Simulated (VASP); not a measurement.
Set up this calculation in VASP 6.6.1, as the native input.

* Task: single point
* Functional: PBE
* Potentials or basis: VASP PAW PBE potentials, release 64 (Tc_pv)
* Cutoff: 520 eV
* k mesh: 17 × 17 × 9
* Occupations: fermi-dirac, width 0.08 eV
* Spin: no spin polarisation
* Dipole correction: no
* Further INCAR settings: ALGO = Normal; EDIFF = 1e-07; NBANDS = 20

The structure of Tc lies in POSCAR:

```
Tc
1.0
    2.6845419187      0.0000000000      0.0000000000
   -1.3422709594      2.3248814992      0.0000000000
    0.0000000000      0.0000000000      4.3089834395
Tc
2
Direct
    0.3333333333      0.6666666667      0.2500000000
    0.6666666667      0.3333333333      0.7500000000
```

The input as run:

INCAR

```
PREC     = Accurate       # precision mode
ENCUT    = 520            # plane-wave cutoff, eV
EDIFF    = 1E-7           # SCF threshold, eV
ISMEAR   = -1             # smearing method
SIGMA    = 0.08           # smearing width, eV
LREAL    = False          # projectors in reciprocal space
LASPH    = True           # aspherical terms in the spheres
NELM     = 80             # most SCF steps
ALGO     = Normal         # electronic algorithm
ISIF     = 2              # what is computed and relaxed
LWAVE    = False          # write WAVECAR
LCHARG   = False          # write CHGCAR
GGA      = PE             # functional
NBANDS   = 20             # bands
```

KPOINTS

```
Automatic mesh
0
Gamma
  17 17 9
```

Potentials or basis: VASP PAW PBE potentials, release 64 (Tc_pv).

Run with:

```sh
$ cat potpaw_PBE.64/Tc_pv/POTCAR > POTCAR
$ mpirun -np 1 vasp_std > vasp.out
```

It gave:

```json
{
  "Pressure": "24.4 GPa",
  "Band gap on the k mesh": "zero (bands 13 and 14 overlap by 3.26 eV)"
}
```

Caveat: the cell stands under pressure.

Wall time 25 s on 1 thread of Intel(R) Xeon(R) 6975P-C (Granite Rapids), with other jobs on the host, peak memory 0.18 GiB.
